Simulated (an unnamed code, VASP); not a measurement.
ScAl3 in VASP and in the unnamed code

```
Sc Al
1.0
    -2.03565    2.03565    4.36982
     2.03565   -2.03565    4.36982
     2.03565    2.03565   -4.36982
Sc Al
1 3
Direct
  0.00000 0.00000 0.00000
  0.75000 0.25000 0.50000
  0.25000 0.75000 0.50000
  0.50000 0.50000 0.00000
```

Change from the starting cell: strain +0.0200 x Voigt [1, 1, 0, 0, 0, 0], atoms carried along.

Alike in both runs: task single point; functional PBEsol; k mesh 16 × 16 × 16; occupations gaussian, width 0.15 eV; no spin polarisation.

```csv
,VASP,unnamed code
version,VASP 6.6.1,unnamed code
potentials or method,"VASP PAW PBE potentials, release 64 (Sc_sv, Al)","scalar-relativistic, plane waves, PAW"
plane-wave cutoff (eV),520,420
valence electrons in the cell,20,20
```

|  | VASP | unnamed code | unnamed code less VASP |
| --- | --- | --- | --- |
| gap on the k mesh at the Fermi level (eV) | none | none | - |
| pressure (GPa) | -3.2 | -3.3 | -0.09 |
| traceless stress, the component that is largest in VASP (GPa) | 1.72 | 1.73 | +0.004 |

VASP's potentials were made for PBE, not for PBEsol. A gap of «none» marks a metal or a gap that the smearing closes.

How long it took:

|  | VASP | unnamed code |
| --- | --- | --- |
| wall time | not given | 20 s |
| run on | 1 core | 1 thread |
| processor | virtual AMD Turin | Intel Xeon Platinum 8259CL (Skylake/Cascade Lake) |
| launch command | `mpirun -np 1 vasp_std > vasp.out` | `dft run input.yaml --threads 1 --pin off --max-ram 2560MiB --backend cpu --events-out ev --progress --plain --runs-dir out` |

Each run was timed once on a shared host, so it is rough. A run may also have computed things that aren't shown. The unnamed code was a development build. These times show the scale of the cost.
